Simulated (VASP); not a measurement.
Here is a VASP 6.6.1 calculation.

File INCAR:

```
PREC     = Accurate       # precision mode
ENCUT    = 520            # plane-wave cutoff, eV
EDIFF    = 1E-6           # SCF threshold, eV
ISMEAR   = -1             # smearing method
SIGMA    = 0.05           # smearing width, eV
LREAL    = Auto         
LASPH    = True           # aspherical terms in the spheres
NELM     = 120            # most SCF steps
ALGO     = Normal         # electronic algorithm
ISIF     = 2              # what is computed and relaxed
LWAVE    = False          # write WAVECAR
LCHARG   = False          # write CHGCAR
GGA      = PE             # functional
NBANDS   = 100            # bands
NELECT   = 160.0        
GGA_COMPAT= False
```

File KPOINTS:

```
Automatic mesh
0
Gamma
  1 1 1
```

File POSCAR:

```
Cs4P4H7O16
1.0
   -4.9984530000     -6.6552530000      0.0000000000
    4.9984530000     -6.6552530000      0.0000000000
   -2.4847400000      0.0000000000      7.7298050000
Cs H P O
4 7 4 16
Direct
    0.6569908171      0.6316754440      0.7696830644
    0.3362972656      0.3791075432      0.2646897302
    0.1368724004      0.1109919558      0.7282201815
    0.8713655191      0.8894240406      0.2482210095
    0.9557861366      0.7667329021      0.6561355687
    0.0004871821      0.2396539515      0.3995443611
    0.0024563139      0.4980505790     -0.0156536937
    0.5036075811      0.2970832416      0.6789433886
    0.5136207283      0.7113364597      0.3660635682
    0.7177314921      0.2514277570     -0.0054723243
    0.4706639813      0.0230362582      0.0912183425
    0.1228903982      0.6115369782      0.7720634609
    0.8417378918      0.3928808372      0.2357627392
    0.6451148369      0.1049843705      0.7890496591
    0.3256331670      0.9025846032      0.2703561086
    0.0324511938      0.6427297497      0.6174282534
    0.8917433040      0.3310351538      0.4126494782
    0.3138649254      0.4930765989      0.6863821274
    0.6812570483      0.5537673753      0.3057256942
    0.0784459727      0.7957807471      0.8930367584
   -0.0048024961      0.4400526662      0.1460062705
    0.8153472852      0.2271525266      0.1367692975
    0.9952671078      0.5167114752      0.8582234610
    0.5836533278      0.1756566488      0.6341298390
    0.4255119052      0.8335386523      0.4179924332
    0.8143591037      0.9548749134      0.7210660554
    0.1846648982      0.0673165065      0.3370330817
    0.6647942771      0.2773036417      0.8928685782
    0.4868088658      0.9215673447      0.1463814417
    0.2870268831      0.7443388666      0.1717895859
    0.5067305301      0.0687998066      0.9090785602
```

Potentials or basis: VASP PAW PBE potentials, release 64 (Cs_sv, H, P, O).

Command:

```console
$ cat potpaw_PBE.64/Cs_sv/POTCAR potpaw_PBE.64/H/POTCAR potpaw_PBE.64/P/POTCAR potpaw_PBE.64/O/POTCAR > POTCAR
$ mpirun -np 1 vasp_gam > vasp.out
```

Problem. Predict the largest force.

Solution. 6.019 eV/Å.

Forces on the atoms (eV/Å):
```
Cs   0.351  0.336 -0.063
Cs   0.353 -0.374  0.196
Cs  -0.259  0.172  0.405
Cs  -0.099 -0.038  0.066
H    0.218  0.099 -0.160
H   -0.177  0.037 -0.771
H    0.091  0.340 -0.500
H    0.194  0.379 -0.380
H    0.399 -0.344  0.166
H   -0.176 -0.615  0.360
H   -0.745  0.659 -0.635
P    0.498 -1.922  0.833
P   -0.821  0.667  1.424
P   -1.029 -0.531  0.268
P   -4.852  2.994 -1.928
O    0.219 -0.241 -0.928
O    1.553 -0.278 -0.047
O    1.276  0.905  1.107
O   -0.659  0.457 -0.050
O   -1.914  1.007 -1.342
O   -0.322 -0.221 -0.492
O    0.849 -0.532 -0.293
O   -1.137 -0.370  0.857
O    0.434  0.210 -0.409
O    1.334  0.270 -0.223
O    1.270 -0.109 -0.376
O    1.829 -0.559  1.596
O   -0.325 -0.658  0.128
O    0.333 -1.353 -0.105
O    0.624 -1.393  1.283
O    0.690  1.011  0.014
```

Caveat: the k points lie up to 0.81 Å⁻¹ apart; the cell carries a net charge on a neutralising background, which shifts energy and pressure.

Time and hardware: the PBE single point behind this (31 atoms in its input) needed 1.7 min (wall time) on one MPI rank of Intel Xeon Platinum 8259CL (Skylake/Cascade Lake). The host was shared, so the time is rough.
